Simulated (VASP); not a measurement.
# K in VASP: a series of runs

The runs below take K through single point, with LDA.

All numbers are computed with VASP 6.6.1; they aren't measurements. Logs are shortened: lines on timing, memory, paths and dates and some standing lists are left out, and cuts for length are marked.

## Step 1: The cell of the first run

The cell holds a slab with vacuum, 1 atom: a = 4.372 Å, b = 4.372 Å, c = 7.000 Å, α = 90.00°, β = 90.00°, γ = 109.47°.

## Step 2: Single point, LDA

File INCAR:

```
PREC = Accurate ; ENCUT = 520
EDIFF = 1E-6 ; ISMEAR = -1
SIGMA = 0.08 ; LREAL = F
LASPH = T ; NELM = 80
ALGO = Normal ; ISIF = 2
LWAVE = F ; LCHARG = F
LDIPOL = T ; IDIPOL = 3
DIPOL = 0.5 0.5 0.500 ; NBANDS = 10
```

File KPOINTS:

```
Automatic mesh
0
Gamma
  8 8 1
```

File POSCAR:

```
K
1.0
    4.3720284699      0.0000000000      0.0000000000
   -1.4573428233      4.1219879715      0.0000000000
    0.0000000000      0.0000000000      7.0000000000
K
1
Direct
    0.0000000000      0.0000000000      0.5000000000
```

Potentials or basis: VASP PAW LDA potentials, release 64 (K_sv).

Launch:

```sh
$ cat potpaw_LDA.64/K_sv/POTCAR > POTCAR
$ mpirun -np 1 vasp_std > vasp.out
```

OUTCAR:

```text
PREC = Accurate
   ENCUT = 520
   EDIFF = 1E-6
   ISMEAR = -1
   LREAL = F
   LASPH = T
   NELM = 80
   ISIF = 2

 ion  position               nearest neighbor table
   1  0.000  0.000  0.500-

  LATTYP: Found a base centered orthorhombic cell.
 ALAT       =     5.0483836280
 B/A-ratio  =     1.4142135624
 C/A-ratio  =     1.3865824224

  Lattice vectors:

 A1 = (   4.3720284699,   0.0000000000,   0.0000000000)
 A2 = (  -1.4573428233,   4.1219879715,   0.0000000000)
 A3 = (   0.0000000000,   0.0000000000,   7.0000000000)

Analysis of symmetry for initial positions (statically):
=====================================================================
 Subroutine PRICEL returns:
 Original cell was already a primitive cell.

 Routine SETGRP: Setting up the symmetry group for a
 base centered orthorhombic supercell.

 Subroutine GETGRP returns: Found  8 space group operations
 (whereof  8 operations were pure point group operations)
 out of a pool of  8 trial point group operations.

The static configuration has the point symmetry D_2h.

Analysis of symmetry for dynamics (positions and initial velocities):
=====================================================================
 Subroutine PRICEL returns:
 Original cell was already a primitive cell.

 Routine SETGRP: Setting up the symmetry group for a
 base centered orthorhombic supercell.

 Subroutine GETGRP returns: Found  8 space group operations
 (whereof  8 operations were pure point group operations)
 out of a pool of  8 trial point group operations.

The dynamic configuration has the point symmetry D_2h.

 Subroutine INISYM returns: Found  8 space group operations
 (whereof  8 operations are pure point group operations),
 and found     1 'primitive' translations

----------------------------------------------------------------------------------------

                                     Primitive cell

  volume of cell :     126.1501

  direct lattice vectors                    reciprocal lattice vectors
     4.372028470  0.000000000  0.000000000     0.228726781  0.080867129  0.000000000
    -1.457342823  4.121987972  0.000000000     0.000000000  0.242601387  0.000000000
     0.000000000  0.000000000  7.000000000     0.000000000  0.000000000  0.142857143

  length of vectors
     4.372028470  4.372028470  7.000000000     0.242601387  0.242601387  0.142857143

  position of ions in fractional coordinates (direct lattice)
     0.000000000  0.000000000  0.500000000

  ion indices of the primitive-cell ions
   primitive index   ion index
                 1           1

----------------------------------------------------------------------------------------

 KPOINTS: Automatic mesh

Automatic generation of k-mesh.
 Grid dimensions read from file:
 generate k-points for:    8    8    1

 Generating k-lattice:

  Cartesian coordinates                     Fractional coordinates (reciprocal lattice)
     0.028590848  0.010108391  0.000000000     0.125000000  0.000000000  0.000000000
     0.000000000  0.030325173  0.000000000     0.000000000  0.125000000  0.000000000
     0.000000000  0.000000000  0.142857143     0.000000000  0.000000000  1.000000000

  Length of vectors
     0.030325173  0.030325173  0.142857143

  Shift w.r.t. Gamma in fractional coordinates (k-lattice)
     0.000000000  0.000000000  0.000000000

 Subroutine IBZKPT returns following result:
 ===========================================

 Found     21 irreducible k-points:

 Following reciprocal coordinates:
            Coordinates               Weight
  0.000000  0.000000  0.000000      1.000000
  0.125000  0.000000  0.000000      4.000000
  0.250000  0.000000  0.000000      4.000000
  0.375000  0.000000  0.000000      4.000000
  0.500000  0.000000  0.000000      2.000000
  0.125000  0.125000  0.000000      2.000000
[... 13 lines left out ...]
 -0.375000  0.375000  0.000000      2.000000
  0.500000  0.500000  0.000000      1.000000
   k-points           NKPTS =     21   k-points in BZ     NKDIM =     21   number of bands    NBANDS=     10
   number of dos      NEDOS =    301   number of ions     NIONS =      1
   total plane-waves  NPLWV =  69984
   dimension x,y,z NGX =    36 NGY =   36 NGZ =   54
   dimension x,y,z NGXF=    72 NGYF=   72 NGZF=  108
   ions per type =               1
   NGX,Y,Z   is equivalent  to a cutoff of  13.69, 13.69, 12.82 a.u.
   NGXF,Y,Z  is equivalent  to a cutoff of  27.38, 27.38, 25.65 a.u.
 SYSTEM =  unknown system
   PREC   = accura    normal or accurate (medium, high low for compatibility)
   ISTART =      0    job   : 0-new  1-cont  2-samecut
   ICHARG =      2    charge: 1-file 2-atom 10-const
   ISPIN  =      1    spin polarized calculation?
   LNONCOLLINEAR =      F non collinear calculations
   LSORBIT =      F    spin-orbit coupling
   LASPH  =      T    aspherical Exc in radial PAW
   ENCUT  =  520.0 eV  38.22 Ry    6.18 a.u.   8.13  8.13 13.02*2*pi/ulx,y,z
   NELM   =     80;   NELMIN=  2; NELMDL= -5     # of ELM steps
   EDIFF  = 0.1E-05   stopping-criterion for ELM
   LREAL  =      F    real-space projection
   EDIFFG = 0.1E-04   stopping-criterion for IOM
   NSW    =      0    number of steps for IOM
   IBRION =     -1    ionic relax: 0-MD 1-quasi-New 2-CG
   NFREE  =      0    steps in history (QN), initial steepest desc. (CG)
   ISIF   =      2    stress and relaxation
   ISYM   =      2    0-nonsym 1-usesym 2-fastsym
   POTIM  = 0.5000    time-step for ionic-motion
   TEBEG  =    0.0;   TEEND  =   0.0 temperature during run
   PSTRESS=    0.0 pullay stress
   NELECT =       9.0000    total number of electrons
   NUPDOWN=      -1.0000    fix difference up-down
   EMIN   =  10.00;   EMAX   =-10.00  energy-range for DOS
   EFERMI =   0.00;   METHOD = LEGACY
   ISMEAR =    -1;   SIGMA  =   0.08  broadening in eV -4-tet -1-fermi 0-gaus
   EFERMI_NEDOS =   21; number of points for ismear=-14 and -15
   IALGO  =     38    algorithm
   IMIX   =      4    mixing-type and parameters
     AMIX     =   0.40;   BMIX     =  1.00
     AMIX_MAG =   1.60;   BMIX_MAG =  1.00
  volume/ion in A,a.u.               =     126.15       851.30
  Fermi-wavevector in a.u.,A,eV,Ry     =   0.678984  1.283094  6.272554  0.461020
  Thomas-Fermi vector in A             =   1.757049
   LORBIT       =      0    0 simple, 1 ext, 2 COOP (PROOUT), +10 PAW based schemes
   GGA     = CA    functional components
   LHFCALC =     F    Hartree Fock is set to
   AEXX    =    0.0000 exact exchange contribution
   IVDW    =     0    specifies the selected vdW correction
   LEPSILON=     F    determine dielectric tensor
   LRPA    =     F    only Hartree local field effects (RPA)
 non-spin polarized calculation
  energy-cutoff  :      520.00
  volume of cell :      126.15
 maximum number of plane-waves:      3426
 NGX is ok and might be reduce to    36
   NGX = 17   NGY = 17   NGZ = 27

 number of electron       9.0000001 magnetization

 dipolmoment           0.000000      0.000000     -0.000000 electrons x Angstroem

 Free energy of the ion-electron system (eV)
  ---------------------------------------------------
  ext. energy  EPLUGINS =         0.00000000
  ---------------------------------------------------
  free energy    TOTEN  =        -1.03943688 eV

  energy without entropy =       -1.02068050  energy(sigma->0) =       -1.03005869

 E-fermi :  -1.3765     XC(G=0):  -4.4811

 val. band max:       -1.4167488912   @ k =  -0.3750   0.2500   0.0000
 cond. band min:      -1.1904931867   @ k =   0.2500   0.2500   0.0000
 fundamental gap:      0.2262557045
 Fermi energy:        -1.3765049139

 k-point     1 :       0.0000    0.0000    0.0000
  band No.  band energies     occupation
      1     -33.4093      2.00000
      2     -17.1198      2.00000
      3     -17.0780      2.00000
      4     -17.0741      2.00000
      5      -2.7897      2.00000
      6       0.4846      0.00000
      7       0.5817      0.00000
      8       2.1565      0.00000
      9       3.6520      0.00000
     10       3.9628      0.00000

 k-point     2 :       0.1250    0.0000    0.0000
  band No.  band energies     occupation
      1     -33.4087      2.00000
      2     -17.1186      2.00000
      3     -17.0879      2.00000
      4     -17.0763      2.00000
      5      -2.6288      2.00000
      6       0.6231      0.00000
      7       0.6531      0.00000
      8       2.0036      0.00000
      9       3.5653      0.00000
     10       3.8700      0.00000

 k-point     3 :       0.2500    0.0000    0.0000
  band No.  band energies     occupation
      1     -33.4072      2.00000
      2     -17.1159      2.00000
      3     -17.1154      2.00000
      4     -17.0772      2.00000
      5      -2.1610      1.99989
      6       0.8546      0.00000
      7       1.0115      0.00000
      8       1.4338      0.00000
      9       3.4942      0.00000
     10       3.7247      0.00000

 k-point     4 :       0.3750    0.0000    0.0000
  band No.  band energies     occupation
      1     -33.4058      2.00000
      2     -17.1439      2.00000
      3     -17.1123      2.00000
      4     -17.0780      2.00000
      5      -1.4292      1.31805
      6       0.5206      0.00000
      7       1.1277      0.00000
      8       1.5385      0.00000
      9       3.0303      0.00000
     10       3.2571      0.00000

 k-point     5 :       0.5000    0.0000    0.0000
  band No.  band energies     occupation
      1     -33.4052      2.00000
      2     -17.1554      2.00000
      3     -17.1110      2.00000
      4     -17.0783      2.00000
      5      -0.5806      0.00010
      6      -0.4103      0.00001
      7       1.2849      0.00000
      8       1.8081      0.00000
      9       2.7961      0.00000
     10       3.2127      0.00000

 k-point     6 :       0.1250    0.1250    0.0000
  band No.  band energies     occupation
      1     -33.4080      2.00000
      2     -17.1170      2.00000
      3     -17.0923      2.00000
      4     -17.0871      2.00000
      5      -2.3664      1.99999
      6       0.7742      0.00000
      7       0.8427      0.00000
      8       1.6528      0.00000
      9       3.7006      0.00000
     10       3.8646      0.00000
[... 144 lines left out ...]
 k-point    18 :       0.3750    0.3750    0.0000
  band No.  band energies     occupation
      1     -33.4029      2.00000
      2     -17.1532      2.00000
      3     -17.1197      2.00000
      4     -17.1066      2.00000
      5       0.1196      0.00000
      6       0.4349      0.00000
      7       0.9911      0.00000
      8       1.8694      0.00000
      9       2.2276      0.00000
     10       3.3134      0.00000

 k-point    19 :       0.5000    0.3750    0.0000
  band No.  band energies     occupation
      1     -33.4025      2.00000
      2     -17.1612      2.00000
      3     -17.1158      2.00000
      4     -17.1060      2.00000
      5      -0.3792      0.00001
      6       0.6394      0.00000
      7       1.5698      0.00000
      8       1.6320      0.00000
      9       2.7934      0.00000
     10       3.0063      0.00000

 k-point    20 :      -0.3750    0.3750    0.0000
  band No.  band energies     occupation
      1     -33.4031      2.00000
      2     -17.1541      2.00000
      3     -17.1112      2.00000
      4     -17.1073      2.00000
      5      -1.0082      0.01984
      6       1.0672      0.00000
      7       1.3406      0.00000
      8       1.8151      0.00000
      9       3.1230      0.00000
     10       3.1433      0.00000

 k-point    21 :       0.5000    0.5000    0.0000
  band No.  band energies     occupation
      1     -33.4021      2.00000
      2     -17.1675      2.00000
      3     -17.1169      2.00000
      4     -17.1051      2.00000
      5      -0.0529      0.00000
      6       0.2769      0.00000
      7       1.5759      0.00000
      8       1.8045      0.00000
      9       3.0349      0.00000
     10       3.3378      0.00000

------------------------ aborting loop because EDIFF is reached ----------------------------------------

 vacuum level on the upper side and lower side of the slab       (xc-potential included)        -2.693        -2.693

  FORCE on cell =-STRESS in cart. coord.  units (eV):
  Direction    XX          YY          ZZ          XY          YZ          ZX
  --------------------------------------------------------------------------------------
  -------------------------------------------------------------------------------------
  Total       -0.0733951     -0.1728911     -0.8438695     -0.1407086      0.0000000      0.0000000
  in kB       -0.9321586     -2.1958137    -10.7176146     -1.7870782      0.0000000      0.0000000
  external PRESSURE =      -4.6151956 kB  Pullay stress =       0.0000000 kB

 VOLUME and BASIS-vectors are now :
 -----------------------------------------------------------------------------
  energy-cutoff  :      520.00
  volume of cell :      126.15
      direct lattice vectors                 reciprocal lattice vectors
     4.372028470  0.000000000  0.000000000     0.228726781  0.080867129  0.000000000
    -1.457342823  4.121987972  0.000000000     0.000000000  0.242601387  0.000000000
     0.000000000  0.000000000  7.000000000     0.000000000  0.000000000  0.142857143

 POSITION                                       TOTAL-FORCE (eV/Angst)
 -----------------------------------------------------------------------------------
      0.00000      0.00000      3.50000        -0.000000      0.000000      0.000000
 -----------------------------------------------------------------------------------
    total drift:                                0.000000     -0.000000      0.000000

  FREE ENERGIE OF THE ION-ELECTRON SYSTEM (eV)
  ---------------------------------------------------
  free  energy   TOTEN  =        -1.0394368844 eV

  energy  without entropy=       -1.0206804958  energy(sigma->0) =       -1.03005869

 vacuum level on the upper side and lower side of the slab        -0.909        -0.909
```

Wall time 29 s (1 thread of Intel Xeon 8259CL, shared host); peak memory 0.2 GiB.

What came out:

* Free energy: -1.0394 eV
* Band gap on the k mesh: zero (an odd number of electrons rules out a gap without spin polarisation)

(Continued in part 2 of 3.)
